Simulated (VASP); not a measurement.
Runs of VASP 6.6.1 on Ti. The structure is that of space group P6/mmm (No. 191), or close to it. The cells are those of the table. This isn't the form of Ti at room conditions, which is hcp.

```tsv
task	cell	cutoff (eV)	gap on the mesh (eV)	pressure (GPa)
relaxation of cell and atoms	relaxed to 5 GPa from a = 4.600, b = 4.600, c = 2.820 Å, angles 90.0, 90.0, 120.0°, 3 atoms	600	none	5.0
single point	a = 4.514, b = 4.514, c = 2.799 Å, angles 90.0, 90.0, 120.0°, 3 atoms	520	none	-0.2
single point	a = 4.541, b = 4.541, c = 2.814 Å, angles 90.0, 90.0, 120.0°, 3 atoms	520	none	-2.2
single point	a = 4.489, b = 4.489, c = 2.785 Å, angles 90.0, 90.0, 120.0°, 3 atoms	520	none	1.7
single point	a = 4.401, b = 4.401, c = 2.737 Å, angles 90.0, 90.0, 120.0°, 3 atoms	520	none	(a)
relaxation of cell and atoms	relaxed to -2 GPa from a = 4.600, b = 4.600, c = 2.820 Å, angles 90.0, 90.0, 120.0°, 3 atoms	600	none	-2.0
relaxation of cell and atoms	relaxed from a = 4.600, b = 4.600, c = 2.820 Å, angles 90.0, 90.0, 120.0°, 3 atoms	600	none	0.0
single point	a = 4.453, b = 4.453, c = 2.766 Å, angles 90.0, 90.0, 120.0°, 3 atoms	520	none	(b)
```

Alike in all rows: level PBEsol; potentials or basis VASP PAW PBE potentials, release 64 (Ti_sv); no spin polarisation; k mesh 7 × 7 × 10; smearing fermi-dirac 0.05 eV.

Q: Estimate the missing entries.

A: (a) 9.6; (b) 4.7.

Caveats: the PAW data sets were made with another functional, which shifts forces and pressure a little; the cell is relaxed towards a set pressure, so the run minimises the enthalpy, not the energy (at least some runs); the cell stands under pressure (at least some runs).

A gap of «none» marks levels without a gap at the run's occupations.

Wall time of the runs with 3 atoms in the input: PBEsol single point (5 runs), 49 to 56 s each; PBEsol cell relaxation (3 runs), 3.3 to 6.2 min each. They ran on one MPI rank of Intel Xeon Platinum 8559C (Emerald Rapids). Launch command: `mpirun -np 1 vasp_std > vasp.out`. Each time covers all that its run computed. The hosts were shared with other jobs, which can slow a run.
